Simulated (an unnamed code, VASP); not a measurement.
Two plane-wave programs on Hf3As4

```
Hf As
1.0
     5.86809    0.00000    0.00000
     0.00000    5.86809    0.00000
     0.00000    0.00000    5.86809
Hf As
3 4
Direct
  0.00000 0.00000 0.50000
  0.00000 0.50000 0.00000
  0.50000 0.00000 0.00000
  0.26539 0.26539 0.26539
  0.26539 0.73461 0.73461
  0.73461 0.26539 0.73461
  0.73461 0.73461 0.26539
```

Change from the starting cell: ordered vacancies on the cation sites of zinc blende (P-43m, No. 215).

Alike in both runs: functional PBE; k mesh 4 × 4 × 4; occupations gaussian, width 0.1 eV; no spin polarisation.

The unnamed code relaxed the structure, and its values are those at the end. VASP's run is a single point on that final structure, the one shown.

|  | VASP | unnamed code |
| --- | --- | --- |
| version | VASP 6.6.1 | unnamed code |
| potentials or method | VASP PAW PBE potentials, release 64 (Hf_pv, As) | scalar-relativistic, plane waves, PAW |
| plane-wave cutoff (eV) | 520 | 420 |
| valence electrons in the cell | 50 | 138 |

```csv
,VASP,unnamed code,unnamed code less VASP
gap on the k mesh at the Fermi level (eV),1.06,1.06,+0.007
least direct gap on the mesh (eV),1.11,1.12,+0.007
pressure (GPa),-0.2,0.0,+0.12
rms of the force components (eV/Å),0.007,0.002,-0.0051
```

VASP's potentials hold 50 valence electrons a cell and the unnamed code's 138, so a difference there can come from the potentials and not from the codes.

Spin-orbit coupling is off throughout.

Time and hardware:

- unnamed code: 115 s of wall time on 1 thread of an Arm Neoverse V1, started by `dft run input.yaml --threads 1 --pin off --max-ram 2048MiB --backend cpu --events-out ev --progress --plain --runs-dir out`.

Each run was timed once on a host shared with other jobs, which can slow it. The unnamed code's time covers its whole relaxation, of 5 steps. The unnamed code was a development build. These times show the scale of the cost.
